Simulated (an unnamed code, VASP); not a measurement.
One calculation of C, two programs

File INCAR:

```
SYSTEM = C
PREC = Accurate ; ENCUT = 910
EDIFF = 1E-6 ; ISMEAR = 0
SIGMA = 0.01 ; LREAL = .False.
LASPH = .True. ; NELM = 120
ALGO = Normal ; ISIF = 2
LWAVE = .False. ; LCHARG = .False.
GGA = CA ; NBANDS = 16
GGA_COMPAT = .False.
```

The input KPOINTS:

```
Automatic mesh
0
Gamma
  9 9 6
  0 0 0
```

The input POSCAR:

```
C
1.0
    2.4825110139      0.0000000000      0.0000000000
   -1.2412555070      2.1499176032      0.0000000000
    0.0000000000      0.0000000000      4.1979202822
C
4
Direct
    0.3333333333      0.6666666667     -0.0002181980
    0.6666666667      0.3333333333      0.4997818020
    0.3333333333      0.6666666667      0.3742181980
    0.6666666667      0.3333333333      0.8742181980
```

Input for the unnamed code:

```yaml
crystal:
  lattice:
    - [2.4825110139, 0.0, 0.0]
    - [-1.241255507, 2.1499176032, 0.0]
    - [0.0, 0.0, 4.1979202822]
  atoms:
    - { symbol: C, position: [0.3333333333, 0.6666666667, -0.000218198] }
    - { symbol: C, position: [0.6666666667, 0.3333333333, 0.499781802] }
    - { symbol: C, position: [0.3333333333, 0.6666666667, 0.374218198] }
    - { symbol: C, position: [0.6666666667, 0.3333333333, 0.874218198] }
basis:
  ecutwfc: 420
kpoints:
  mp_grid: { grid: [9, 9, 6] }
  band_path:
    path:
      - [0.0, 0.0, 0.0]
      - [0.0, 0.0, 0.0]
      - [0.5, 0.0, 0.0]
      - [0.5, 0.0, 0.0]
      - [0.3333333333, 0.3333333333, 0.0]
      - [0.0, 0.0, 0.5]
      - [0.0047412468, -0.0023706234, 0.0]
      - [-0.0047412468, 0.0023706234, 0.0]
      - [0.0, 0.0, 0.0080174372]
      - [0.0, 0.0, -0.0080174372]
      - [0.0047412468, -0.0023706234, 0.0]
      - [-0.0047412468, 0.0023706234, 0.0]
      - [0.0, 0.0, 0.0080174372]
      - [0.0, 0.0, -0.0080174372]
    npoints: 1
hamiltonian:
  xc: lda
  pseudopotentials: { kind: paw, paw: { folder: soft_1 } }
scf:
  occupations: { method: fixed }
  n_extra_bands: 6
output:
  forces: true
  stress: true
  eigenvalues: true
```

Alike in both runs: task single point; functional LDA; k mesh 9 × 9 × 6; no spin polarisation.

|  | VASP | unnamed code |
| --- | --- | --- |
| version | VASP 6.6.1 | unnamed code |
| potentials or method | VASP PAW LDA potentials, release 64 (C_h), cutoff 910 eV | scalar-relativistic, plane waves, PAW |
| occupations | gaussian, width 0.01 eV | fixed |
| valence electrons in the cell | 16 | 16 |

The unnamed code gave:

- gap on the k mesh at the Fermi level (eV): 3.07
- least direct gap on the mesh (eV): 4.89
- rms of the force components (eV/Å): 0.001

What did VASP give for the same quantities?

gap on the k mesh at the Fermi level (eV): 3.05; least direct gap on the mesh (eV): 4.90; rms of the force components (eV/Å): 0.004.

LDA's correlation is that of Perdew and Zunger in VASP and of Perdew and Wang (1992) in the unnamed code. Atom by atom the forces differ by 0.003 eV/Å (rms over components).

Noted on VASP's run: the cutoff is short for stress, so the pressure is rough.

Time and hardware:

|  | unnamed code | VASP |
| --- | --- | --- |
| wall time | 0.41 s | not given |
| run on | 4 threads | 1 core |
| processor | Intel Xeon Platinum 8488C (Sapphire Rapids) | AMD EPYC 7R13 (Zen 3) |
| launch command | `dft run input.yaml --threads 4 --pin off --max-ram 10240MiB --backend cpu --events-out ev --progress --plain --runs-dir out` | `mpirun -np 1 vasp_std > vasp.out` |

Each run was timed once on a host shared with other jobs, which can slow it. A time includes anything else that the run computed. The unnamed code was a development build.
